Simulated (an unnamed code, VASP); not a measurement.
**Two plane-wave programs on W2C3**

The input POSCAR:

```
W2C3
1.0
    2.8509597632     -3.1307081836      0.0000000000
    2.8509597632      3.1307081836      0.0000000000
    0.0000000000      0.0000000000      2.9938940528
W C
2 3
Direct
    0.5000000000      0.0000000000      0.5000000000
    0.0000000000      0.5000000000      0.5000000000
    0.6141010245      0.3858989755      0.0000000000
    0.3858989755      0.6141010245      0.0000000000
    0.0000000000      0.0000000000      0.5000000000
```

Contents of INCAR.step1:

```
SYSTEM = W2C3
  ALGO = Normal
  EDIFF = 1E-5
  ENCUT = 660
  GGA = PE
  GGA_COMPAT = .FALSE.
  ISMEAR = 0
  LASPH = .TRUE.
  LCHARG = .FALSE.
  LREAL = .FALSE.
  LWAVE = .TRUE.
  NBANDS = 28
  NELM = 120
  PREC = Accurate
  SIGMA = 0.1
```

File INCAR.step2:

```
SYSTEM = W2C3
  ALGO = Normal
  EDIFF = 1E-6
  ENCUT = 660
  GGA_COMPAT = .FALSE.
  ISIF = 2
  ISMEAR = 0
  ISTART = 1
  LASPH = .TRUE.
  LCHARG = .FALSE.
  LMIXTAU = .TRUE.
  LREAL = .FALSE.
  LWAVE = .FALSE.
  METAGGA = R2SCAN
  NBANDS = 28
  NELM = 120
  PREC = Accurate
  SIGMA = 0.1
```

File KPOINTS:

```
k-points
0
G
  8 8 10
  0 0 0
```

Input for the unnamed code:

```yaml
crystal:
  lattice:
    - [2.8509597632, -3.1307081836, 0.0]
    - [2.8509597632, 3.1307081836, 0.0]
    - [0.0, 0.0, 2.9938940528]
  atoms:
    - { symbol: W, position: [0.5, 0.0, 0.5] }
    - { symbol: W, position: [0.0, 0.5, 0.5] }
    - { symbol: C, position: [0.6141010245, 0.3858989755, 0.0] }
    - { symbol: C, position: [0.3858989755, 0.6141010245, 0.0] }
    - { symbol: C, position: [0.0, 0.0, 0.5] }
basis:
  ecutwfc: 500
kpoints:
  mp_grid: { grid: [8, 8, 10] }
hamiltonian:
  xc: r2scan
scf:
  occupations: { method: gaussian, width: 0.1 }
output:
  forces: true
  stress: true
  eigenvalues: true
```

Alike in both runs: task single point; functional r2SCAN; k mesh 8 × 8 × 10; occupations gaussian, width 0.1 eV; no spin polarisation.

```csv
,VASP,unnamed code
version,VASP 6.6.1,unnamed code
potentials or method,"VASP PAW PBE potentials, release 64 (W_sv, C)","scalar-relativistic, plane waves, PAW"
plane-wave cutoff (eV),660,500
valence electrons in the cell,40,40
```

The unnamed code gave:

```
gap on the k mesh at the Fermi level (eV)                     : none
pressure (GPa)                                                : -3.4
traceless stress, the component that is largest in VASP (GPa) : -2.08
rms of the force components (eV/Å)                            : 0.024
```

Question: What did VASP give for the same quantities?

Answer: gap on the k mesh at the Fermi level (eV): none; pressure (GPa): -2.4; traceless stress, the component that is largest in VASP (GPa): -2.09; rms of the force components (eV/Å): 0.006.

VASP's potentials were made for PBE, not for r2SCAN. Atom by atom the forces differ by 0.018 eV/Å (rms over components). A gap of «none» marks a metal or a gap that the smearing closes.

Neither program's run includes spin-orbit coupling.

Time and hardware:

- unnamed code: 43 s of wall time on 1 thread of an Intel Xeon Platinum 8259CL (Skylake/Cascade Lake), started by `dft run input.yaml --threads 1 --pin off --max-ram 2560MiB --backend cpu --events-out ev --progress --plain --runs-dir out`.

Each run was timed once on a host shared with other jobs, which can slow it. A time includes anything else that the run computed. The unnamed code was a development build. These times show the scale of the cost.
